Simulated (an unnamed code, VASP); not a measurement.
One calculation of Mg2Si, two programs

INCAR

```
SYSTEM = Mg2Si
PREC = Accurate ; ENCUT = 520
EDIFF = 1E-8 ; ISMEAR = -1
SIGMA = 0.05 ; LREAL = .FALSE.
LASPH = .TRUE. ; NELM = 120
ALGO = Normal ; ISIF = 2
LWAVE = .FALSE. ; LCHARG = .FALSE.
GGA = PE ; LEFG = .TRUE.
NBANDS = 11 ; GGA_COMPAT = .FALSE.
```

The input KPOINTS:

```
regular mesh
0
G
  9 9 9
  0 0 0
```

The input POSCAR:

```
Mg2Si
1.0
    0.0000000000      3.2576629676      3.2576629676
    3.2576629676      0.0000000000      3.2576629676
    3.2576629676      3.2576629676      0.0000000000
Mg Si
2 1
Direct
    0.2500000000      0.2500000000      0.2500000000
    0.7500000000      0.7500000000      0.7500000000
    0.0000000000      0.0000000000      0.0000000000
```

Input for the unnamed code:

```yaml
crystal:
  lattice:
    - [0.0, 3.2576629676, 3.2576629676]
    - [3.2576629676, 0.0, 3.2576629676]
    - [3.2576629676, 3.2576629676, 0.0]
  atoms:
    - { symbol: Mg, position: [0.25, 0.25, 0.25] }
    - { symbol: Mg, position: [0.75, 0.75, 0.75] }
    - { symbol: Si, position: [0.0, 0.0, 0.0] }
kpoints:
  mp_grid: { grid: [9, 9, 9] }
scf:
  occupations: { method: fermi_dirac, width: 0.05 }
hamiltonian:
  xc: pbe
  pseudopotentials: { kind: paw }
output:
  forces: true
  stress: true
  eigenvalues: true
  efg: { contact_densities: true }
  write_density: true
  write_potential: true
  elf: true
  volumetric_format: npy
```

Change from the starting cell: volume scaled by 1.06, PAW files.

Alike in both runs: task electric field gradients; functional PBE; k mesh 9 × 9 × 9; occupations fermi-dirac, width 0.05 eV; no spin polarisation.

```csv
,VASP,unnamed code
version,VASP 6.6.1,unnamed code
potentials or method,"VASP PAW PBE potentials, release 64 (Mg, Si)","PAW with the unnamed code's default frozen-core files, scalar-relativistic"
plane-wave cutoff (eV),520,420
valence electrons in the cell,8,24
```

The unnamed code gave:

| Item | Value |
| --- | --- |
| pressure (GPa) | -3.3 |

Task: Estimate VASP's values.

Result: Pressure (GPa): -3.4.

The functional is the same, so the differences come from potentials, cutoffs and numerics. VASP's potentials hold 8 valence electrons a cell and the unnamed code's 24, so a difference there can come from the potentials and not from the codes.

Cost of the runs:

- unnamed code: 1.8 s of wall time on 1 thread of an Intel Xeon 6975P-C (Granite Rapids), started by `dft run input.yaml --threads 1 --pin off --max-ram 4096MiB --backend cpu --events-out ev --progress --plain --runs-dir out`.

Each time is that of a single run on a shared host, so it is rough. A time includes anything else that the run computed. The unnamed code was a development build. These times show the scale of the cost.
